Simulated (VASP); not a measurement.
## MoSe2: single point with PBE+D3(BJ)

System: MoSe2, a slab with vacuum.

```
Se Mo
1.0
     3.19500    0.00000    0.00000
    -1.59750    2.76695    0.00000
     0.00000    0.00000   32.68329
Se Mo
2 1
Direct
  0.33333 0.66667 0.44696
  0.33333 0.66667 0.55301
  0.00000 0.00000 0.49999
```

```json
{
 "Program": "VASP 6.6.1",
 "Task": "single point",
 "Functional": "PBE",
 "Dispersion": "D3(BJ)",
 "Potentials or basis": "VASP PAW PBE potentials, release 64 (Se, Mo_sv)",
 "Cutoff": "400 eV",
 "k mesh": "9 × 9 × 1",
 "Occupations": "gaussian, width 0.02 eV",
 "Spin": "no spin polarisation",
 "Dipole correction": "yes",
 "Further INCAR settings": "ALGO = Normal; EDIFF = 1e-06; NBANDS = 20; NELMDL = -8"
}
```

```json
{
  "Largest force": "0.376 eV/Å",
  "Band gap on the k mesh": "1.42 eV (least direct gap 1.87 eV)",
  "Dispersion energy per atom": "-0.362 eV"
}
```

Forces in eV/Å, atoms in the order of the input:
```
Se   0.000  0.000  0.376
Se   0.000  0.000 -0.376
Mo   0.000  0.000  0.000
```

Levels at points of the mesh, in eV from the valence-band top:
```
           k point  band 9  band 10  band 11  band 12  band 13  band 14  band 15  band 16  band 17  band 18
(0.00, 0.00, 0.00)   -1.83    -1.83    -0.81    -0.81    -0.78     3.14     3.14     3.27     3.27     4.53
```

Wall time 65 s on 1 thread of AMD EPYC 9R45 96-Core Processor (Zen 5), on a shared host, peak memory 0.32 GiB.
